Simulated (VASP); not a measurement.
# AlN (F-43m) in VASP: single point with PBE-based global hybrid with 25 % exact exchange

Aim: the single point of AlN with PBE-based global hybrid with 25 % exact exchange.

Everything below comes from runs of VASP 6.6.1. Logs are shortened: lines on timing, memory, paths and dates and some standing lists are left out, and cuts for length are marked.

## (1) The cell of the first run

The structure is cubic, space group F-43m (No. 216). The conventional cell has a = 4.368 Å, b = 4.368 Å, c = 4.368 Å, α = 90.00°, β = 90.00°, γ = 90.00°. Al (site symmetry -43m) has 4 N at 1.89 Å within 2.5 Å. Within 2.5 Å of N (site symmetry -43m) lie 4 Al at 1.89 Å.

## (2) Single point, PBE-based global hybrid with 25 % exact exchange

POSCAR reads:

```
AlN
1.0
    3.0886330000      0.0000000000      0.0000000000
    1.5443165000      2.6748346410      0.0000000000
    1.5443165000      0.8916115470      2.5218582842
Al N
1 1
Direct
    0.0000000000      0.0000000000      0.0000000000
    0.7500000000      0.7500000000      0.7500000000
```

INCAR.step1 reads:

```
SYSTEM = AlN
  ALGO = Normal
  EDIFF = 1E-5
  ENCUT = 520
  GGA = PE
  GGA_COMPAT = .FALSE.
  ISIF = 2
  ISMEAR = 0
  LASPH = .TRUE.
  LCHARG = .FALSE.
  LREAL = .FALSE.
  LWAVE = .TRUE.
  NBANDS = 11
  NELM = 120
  PREC = Accurate
  SIGMA = 0.01
```

INCAR.step2 reads:

```
SYSTEM = AlN
  AEXX = 0.25
  ALGO = Normal
  EDIFF = 1E-6
  ENCUT = 520
  GGA = PE
  GGA_COMPAT = .FALSE.
  ISIF = 2
  ISMEAR = 0
  ISTART = 1
  LASPH = .TRUE.
  LCHARG = .FALSE.
  LHFCALC = .TRUE.
  LREAL = .FALSE.
  LWAVE = .FALSE.
  NBANDS = 11
  NELM = 120
  PREC = Accurate
  PRECFOCK = Normal
  SIGMA = 0.01
```

KPOINTS reads:

```
k-points
0
G
  4 4 4
  0 0 0
```

Potentials or basis: VASP PAW PBE potentials, release 64 (Al, N).

Launch:

```
$ cat potpaw_PBE.64/Al/POTCAR potpaw_PBE.64/N/POTCAR > POTCAR
$ cp INCAR.step1 INCAR
$ mpirun -np 1 vasp_std > vasp.out
$ cp INCAR.step2 INCAR
$ mpirun -np 1 vasp_std > vasp.out
```

OUTCAR:

```text
SYSTEM = AlN
   AEXX = 0.25
   EDIFF = 1E-6
   ENCUT = 520
   GGA = PE
   ISIF = 2
   ISMEAR = 0
   ISTART = 1
   LASPH = .TRUE.
   LHFCALC = .TRUE.
   LREAL = .FALSE.
   NELM = 120
   PREC = Accurate
   PRECFOCK = Normal

 ion  position               nearest neighbor table
   1  0.000  0.000  0.000-   2 1.89   2 1.89   2 1.89   2 1.89
   2  0.750  0.750  0.750-   1 1.89   1 1.89   1 1.89   1 1.89

  LATTYP: Found a face centered cubic cell.
 ALAT       =     4.3679866778

  Lattice vectors:

 A1 = (   3.0886330000,   0.0000000000,   0.0000000000)
 A2 = (   1.5443165000,   2.6748346410,   0.0000000000)
 A3 = (   1.5443165000,   0.8916115470,   2.5218582842)

Analysis of symmetry for initial positions (statically):
=====================================================================
 Subroutine PRICEL returns:
 Original cell was already a primitive cell.

 Routine SETGRP: Setting up the symmetry group for a
 face centered cubic supercell.

 Subroutine GETGRP returns: Found 24 space group operations
 (whereof 24 operations were pure point group operations)
 out of a pool of 48 trial point group operations.

The static configuration has the point symmetry T_d .

Analysis of symmetry for dynamics (positions and initial velocities):
=====================================================================
 Subroutine PRICEL returns:
 Original cell was already a primitive cell.

 Routine SETGRP: Setting up the symmetry group for a
 face centered cubic supercell.

 Subroutine GETGRP returns: Found 24 space group operations
 (whereof 24 operations were pure point group operations)
 out of a pool of 48 trial point group operations.

The dynamic configuration has the point symmetry T_d .

 Subroutine INISYM returns: Found 24 space group operations
 (whereof 24 operations are pure point group operations),
 and found     1 'primitive' translations

----------------------------------------------------------------------------------------

                                     Primitive cell

  volume of cell :      20.8345

  direct lattice vectors                    reciprocal lattice vectors
     3.088633000  0.000000000  0.000000000     0.323767829 -0.186927443 -0.132177663
     1.544316500  2.674834641  0.000000000     0.000000000  0.373854886 -0.132177663
     1.544316500  0.891611547  2.521858284     0.000000000  0.000000000  0.396532988

  length of vectors
     3.088633000  3.088633000  3.088633000     0.396532988  0.396532988  0.396532988

  position of ions in fractional coordinates (direct lattice)
     0.000000000  0.000000000  0.000000000
     0.750000000  0.750000000  0.750000000

  ion indices of the primitive-cell ions
   primitive index   ion index
                 1           1
                 2           2

----------------------------------------------------------------------------------------

 KPOINTS: k-points

Automatic generation of k-mesh.
 Grid dimensions read from file:
 generate k-points for:    4    4    4

 Generating k-lattice:

  Cartesian coordinates                     Fractional coordinates (reciprocal lattice)
     0.080941957 -0.046731861 -0.033044416     0.250000000  0.000000000 -0.000000000
     0.000000000  0.093463722 -0.033044416     0.000000000  0.250000000  0.000000000
     0.000000000  0.000000000  0.099133247     0.000000000  0.000000000  0.250000000

  Length of vectors
     0.099133247  0.099133247  0.099133247

  Shift w.r.t. Gamma in fractional coordinates (k-lattice)
     0.000000000  0.000000000  0.000000000

 Subroutine IBZKPT returns following result:
 ===========================================

 Found      8 irreducible k-points:

 Following reciprocal coordinates:
            Coordinates               Weight
  0.000000  0.000000  0.000000      1.000000
  0.250000  0.000000  0.000000      8.000000
  0.500000  0.000000  0.000000      4.000000
  0.250000  0.250000 -0.000000      6.000000
  0.500000  0.250000 -0.000000     24.000000
 -0.250000  0.250000 -0.000000     12.000000
  0.500000  0.500000 -0.000000      3.000000
 -0.250000  0.500000  0.250000      6.000000
   k-points           NKPTS =      8   k-points in BZ     NKDIM =     64   number of bands    NBANDS=     11
   number of dos      NEDOS =    301   number of ions     NIONS =      2
   total plane-waves  NPLWV =  13824
   dimension x,y,z NGX =    24 NGY =   24 NGZ =   24
   dimension x,y,z NGXF=    48 NGYF=   48 NGZF=   48
   ions per type =               1   1
   NGX,Y,Z   is equivalent  to a cutoff of  12.92, 12.92, 12.92 a.u.
   NGXF,Y,Z  is equivalent  to a cutoff of  25.84, 25.84, 25.84 a.u.
 SYSTEM =  AlN
   PREC   = accura    normal or accurate (medium, high low for compatibility)
   ISTART =      1    job   : 0-new  1-cont  2-samecut
   ICHARG =      0    charge: 1-file 2-atom 10-const
   ISPIN  =      1    spin polarized calculation?
   LNONCOLLINEAR =      F non collinear calculations
   LSORBIT =      F    spin-orbit coupling
   LASPH  =      T    aspherical Exc in radial PAW
   ENCUT  =  520.0 eV  38.22 Ry    6.18 a.u.   5.74  5.74  5.74*2*pi/ulx,y,z
   NELM   =    120;   NELMIN=  2; NELMDL=  0     # of ELM steps
   EDIFF  = 0.1E-05   stopping-criterion for ELM
   LREAL  =      F    real-space projection
   EDIFFG = 0.1E-04   stopping-criterion for IOM
   NSW    =      0    number of steps for IOM
   IBRION =     -1    ionic relax: 0-MD 1-quasi-New 2-CG
   NFREE  =      0    steps in history (QN), initial steepest desc. (CG)
   ISIF   =      2    stress and relaxation
   ISYM   =      3    0-nonsym 1-usesym 2-fastsym
   POTIM  = 0.5000    time-step for ionic-motion
   TEBEG  =    0.0;   TEEND  =   0.0 temperature during run
   PSTRESS=    0.0 pullay stress
   NELECT =       8.0000    total number of electrons
   NUPDOWN=      -1.0000    fix difference up-down
   EMIN   =  10.00;   EMAX   =-10.00  energy-range for DOS
   EFERMI =   0.00;   METHOD = LEGACY
   ISMEAR =     0;   SIGMA  =   0.01  broadening in eV -4-tet -1-fermi 0-gaus
   EFERMI_NEDOS =   21; number of points for ismear=-14 and -15
   IALGO  =     38    algorithm
   IMIX   =      1    mixing-type and parameters
     AMIX     =   0.40;   BMIX     =  1.00
     AMIX_MAG =   1.60;   BMIX_MAG =  1.00
  volume/ion in A,a.u.               =      10.42        70.30
  Fermi-wavevector in a.u.,A,eV,Ry     =   1.189899  2.248584 19.263947  1.415860
  Thomas-Fermi vector in A             =   2.325996
   LORBIT       =      0    0 simple, 1 ext, 2 COOP (PROOUT), +10 PAW based schemes
   GGA     = PE    functional components
   LHFCALC =     T    Hartree Fock is set to
   PRECFOCK=normal    Normal, Fast or Accurate (Low or Medium for compatibility)
   ENCUT4O =  -1.0   cutoff for four orbital integrals eV
   NKREDX  =     1    reduce k-point grid by
   NKREDY  =     1    reduce k-point grid by
   NKREDZ  =     1    reduce k-point grid by
   AEXX    =    0.2500 exact exchange contribution
   HFSCREEN=    0.0000 screening length (either q_TF or 0.3 A-1)
   HFSCREENC=   0.0000 screening length for correlation (either q_TF or 0.3 A-1)
   ENCUTFOCK=  -1.0 apply spherical cutoff to Coloumb kernel
   IVDW    =     0    specifies the selected vdW correction
   LEPSILON=     F    determine dielectric tensor
   LRPA    =     F    only Hartree local field effects (RPA)
 non-spin polarized calculation
 Gauss-broadening in eV      SIGMA  =   0.01
  energy-cutoff  :      520.00
  volume of cell :       20.83
 maximum number of plane-waves:       568
 NGX is ok and might be reduce to    24

 number of electron       8.0000000 magnetization

 Free energy of the ion-electron system (eV)
  ---------------------------------------------------
  ext. energy  EPLUGINS =         0.00000000
  ---------------------------------------------------
  free energy    TOTEN  =       -18.31590677 eV

  energy without entropy =      -18.31590677  energy(sigma->0) =      -18.31590677

 E-fermi :   4.7069     XC(G=0):  -8.6067

 val. band max:        4.6466043595   @ k =   0.0000   0.0000   0.0000
 cond. band min:       9.9881746299   @ k =   0.5000   0.5000  -0.0000
 fundamental gap:      5.3415702704
 Fermi energy:         4.7068536169

 k-point     1 :       0.0000    0.0000    0.0000
  band No.  band energies     occupation
      1     -11.8371      2.00000
      2       4.6466      2.00000
      3       4.6466      2.00000
      4       4.6466      2.00000
      5      11.0082      0.00000
      6      19.6965      0.00000
      7      19.6965      0.00000
      8      19.6965      0.00000
      9      25.0552      0.00000
     10      25.0552      0.00000
     11      26.4357      0.00000

 k-point     2 :       0.2500    0.0000    0.0000
  band No.  band energies     occupation
      1     -10.9237      2.00000
      2       1.1325      2.00000
      3       4.3647      2.00000
      4       4.3647      2.00000
      5      13.3930      0.00000
      6      18.1331      0.00000
      7      19.4634      0.00000
      8      19.4634      0.00000
      9      23.5588      0.00000
     10      23.5588      0.00000
     11      24.4498      0.00000

 k-point     3 :       0.5000    0.0000    0.0000
  band No.  band energies     occupation
      1      -9.6443      2.00000
      2      -1.7222      2.00000
      3       4.1133      2.00000
      4       4.1133      2.00000
      5      14.3251      0.00000
      6      17.0897      0.00000
      7      18.2046      0.00000
      8      18.2046      0.00000
      9      25.3591      0.00000
     10      27.6969      0.00000
     11      27.6969      0.00000
[... 43 lines left out ...]
 k-point     7 :       0.5000    0.5000   -0.0000
  band No.  band energies     occupation
      1      -8.9613      2.00000
      2      -0.6992      2.00000
      3       2.6908      2.00000
      4       2.6908      2.00000
      5       9.9882      0.00000
      6      15.5233      0.00000
      7      21.5666      0.00000
      8      23.2826      0.00000
      9      23.2826      0.00000
     10      31.2325      0.00000
     11      31.6786      0.00000

 k-point     8 :      -0.2500    0.5000    0.2500
  band No.  band energies     occupation
      1      -8.9023      2.00000
      2       0.5265      2.00000
      3       0.9054      2.00000
      4       1.7678      2.00000
      5      12.8864      0.00000
      6      18.5464      0.00000
      7      19.1585      0.00000
      8      19.5800      0.00000
      9      24.7884      0.00000
     10      26.3741      0.00000
     11      32.8964      0.00000

------------------------ aborting loop because EDIFF is reached ----------------------------------------

  FORCE on cell =-STRESS in cart. coord.  units (eV):
  Direction    XX          YY          ZZ          XY          YZ          ZX
  --------------------------------------------------------------------------------------
  -------------------------------------------------------------------------------------
  Total       -0.0765940     -0.0765940     -0.0765940      0.0000000     -0.0000000      0.0000000
  in kB       -5.8900796     -5.8900796     -5.8900796      0.0000000     -0.0000000      0.0000000
  external PRESSURE =      -5.8900796 kB  Pullay stress =       0.0000000 kB

 VOLUME and BASIS-vectors are now :
 -----------------------------------------------------------------------------
  energy-cutoff  :      520.00
  volume of cell :       20.83
      direct lattice vectors                 reciprocal lattice vectors
     3.088633000  0.000000000  0.000000000     0.323767829 -0.186927443 -0.132177663
     1.544316500  2.674834641  0.000000000     0.000000000  0.373854886 -0.132177663
     1.544316500  0.891611547  2.521858284     0.000000000  0.000000000  0.396532988

 POSITION                                       TOTAL-FORCE (eV/Angst)
 -----------------------------------------------------------------------------------
      0.00000      0.00000      0.00000         0.000000      0.000000      0.000000
      4.63295      2.67483      1.89139        -0.000000     -0.000000     -0.000000
 -----------------------------------------------------------------------------------
    total drift:                               -0.000000     -0.000000      0.000000

  FREE ENERGIE OF THE ION-ELECTRON SYSTEM (eV)
  ---------------------------------------------------
  free  energy   TOTEN  =       -18.3159067657 eV

  energy  without entropy=      -18.3159067657  energy(sigma->0) =      -18.31590677
```

Run time: 78 s. Hardware: 1 thread of Intel Xeon 8481C, shared host; peak memory 0.14 GiB.

Results:

```yaml
Free_energy: -18.3159 eV
Pressure: -0.6 GPa
Band_gap_on_the_k_mesh: 5.34 eV (least direct gap 6.36 eV)
```

Levels at points of the mesh, in eV from the valence-band top:
```
           k point  band 1  band 2  band 3  band 4  band 5  band 6  band 7  band 8
(0.00, 0.00, 0.00)  -16.48    0.00    0.00    0.00    6.36   15.05   15.05   15.05
(0.50, 0.00, 0.00)  -14.29   -6.37   -0.53   -0.53    9.68   12.44   13.56   13.56
(0.50, 0.50, 0.00)  -13.61   -5.35   -1.96   -1.96    5.34   10.88   16.92   18.64
```

Caveat: the k points lie up to 0.62 Å⁻¹ apart; the PAW data sets were made with another functional, which shifts forces and pressure a little. A k mesh can miss the band edges.
